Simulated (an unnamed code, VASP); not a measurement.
**One calculation of Ti, two programs**

The input INCAR:

```
SYSTEM = Ti
PREC = Accurate
ENCUT = 520
EDIFF = 1E-6
ISMEAR = -1
SIGMA = 0.08
LREAL = .FALSE.
LASPH = .TRUE.
NELM = 60
ALGO = Normal
ISIF = 2
LWAVE = .FALSE.
LCHARG = .TRUE.
LDIPOL = .TRUE.
IDIPOL = 3
DIPOL = 0.5 0.5 0.500
GGA = PS
LELF = .TRUE.
LVHAR = .TRUE.
LVACPOTAV = .TRUE.
NBANDS = 38
```

KPOINTS

```
regular mesh
0
G
  13 13 1
  0 0 0
```

The input POSCAR:

```
Ti
1.0
    2.9016173135      0.0000000000      0.0000000000
   -1.4508086568      2.5128743056      0.0000000000
    0.0000000000      0.0000000000     25.1816000000
Ti
5
Direct
    0.0000000000      0.0000000000      0.3176919192
    0.3333333340      0.6666666660      0.4088459597
    0.0000000000      0.0000000000      0.4999999997
    0.3333333340      0.6666666660      0.5911540403
    0.0000000000      0.0000000000      0.6823080808
```

Input for the unnamed code:

```yaml
crystal:
  lattice:
    - [2.9016173135, 0.0, 0.0]
    - [-1.4508086568, 2.5128743056, 0.0]
    - [0.0, 0.0, 25.1816]
  atoms:
    - { symbol: Ti, position: [0.0, 0.0, 0.3176919192] }
    - { symbol: Ti, position: [0.333333334, 0.666666666, 0.4088459597] }
    - { symbol: Ti, position: [0.0, 0.0, 0.4999999997] }
    - { symbol: Ti, position: [0.333333334, 0.666666666, 0.5911540403] }
    - { symbol: Ti, position: [0.0, 0.0, 0.6823080808] }
kpoints:
  mp_grid: { grid: [13, 13, 1] }
scf:
  occupations: { method: fermi_dirac, width: 0.08 }
hamiltonian:
  xc: pbesol
  pseudopotentials: { kind: paw }
output:
  forces: true
  stress: true
  eigenvalues: true
  populations: true
efield:
  axis: 3
  amplitude: 0
  dipole_correction: true
```

Alike in both runs: task single point; functional PBEsol; k mesh 13 × 13 × 1; occupations fermi-dirac, width 0.08 eV; no spin polarisation.

```csv
,VASP,unnamed code
version,VASP 6.6.1,unnamed code
potentials or method,"VASP PAW PBE potentials, release 64 (Ti_sv)","PAW with the unnamed code's default frozen-core files, scalar-relativistic"
plane-wave cutoff (eV),520,420
valence electrons in the cell,60,60
```

|  | VASP | unnamed code | unnamed code less VASP |
| --- | --- | --- | --- |
| rms of the force components (eV/Å) | 0.307 | 0.303 | -0.0032 |

VASP's potentials were made for PBE, not for PBEsol. Atom by atom the forces differ by 0.004 eV/Å (rms over components). The functional is the same, so the differences come from potentials, cutoffs and numerics.

Cost of the runs:

|  | unnamed code | VASP |
| --- | --- | --- |
| wall time | 12 s | not given |
| run on | 2 threads | 1 core |
| processor | Arm Neoverse V1 | Intel Xeon Platinum 8259CL (Skylake/Cascade Lake) |
| launch command | `dft run input.yaml --threads 2 --pin off --max-ram 4096MiB --backend cpu --events-out ev --progress --plain --runs-dir out` | `mpirun -np 1 vasp_std > vasp.out` |

Each time is that of a single run on a shared host, so it is rough. A run may also have computed things that aren't shown. The unnamed code was a development build. These times show the scale of the cost.
